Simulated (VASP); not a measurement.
# SnSe2: single point with PBE

SnSe2, a slab with vacuum:

```
Sn Se
1.0
     3.72014    0.00000    0.00000
    -1.86007    3.22173    0.00000
     0.00000    0.00000   30.06503
Sn Se
1 2
Direct
  0.00000 0.00000 0.29935
  0.33333 0.66667 0.35289
  0.66667 0.33333 0.24582
```

This cell differs from its parent crystal: strain -3.0%.

```json
{
 "Program": "VASP 6.6.1",
 "Task": "single point",
 "Functional": "PBE",
 "Potentials or basis": "VASP PAW PBE potentials, release 64 (Sn_d, Se)",
 "Cutoff": "520 eV",
 "k mesh": "12 × 12 × 1",
 "Occupations": "fermi-dirac, width 0.02 eV",
 "Spin": "no spin polarisation"
}
```

```json
{
  "Largest force": "0.363 eV/Å",
  "Band gap on the k mesh": "0.71 eV (least direct gap 1.15 eV)",
  "Ionisation potential of the upper face": "5.73 eV"
}
```

Forces on the atoms (eV/Å):
```
Sn   0.000  0.000  0.000
Se   0.000  0.000  0.363
Se   0.000  0.000 -0.363
```

Levels at points of the mesh, in eV from the valence-band top:
```
           k point  band 9  band 10  band 11  band 12  band 13  band 14  band 15  band 16  band 17  band 18
(0.00, 0.00, 0.00)   -1.58    -0.46    -0.46    -0.05    -0.05     1.81     3.28     4.76     4.76     5.36
(0.50, 0.00, 0.00)   -4.85    -2.69    -2.34    -1.04    -0.44     0.71     4.03     5.06     5.33     5.76
```

Wall time 5 min on 1 thread of Intel(R) Xeon(R) Platinum 8259CL CPU @ 2.50GHz (Skylake/Cascade Lake) (shared host), peak memory 0.51 GiB.

Caveat: the cell differs from its parent crystal (strain -3.0%); spin-orbit coupling is left out, which moves the levels of the heavy elements.
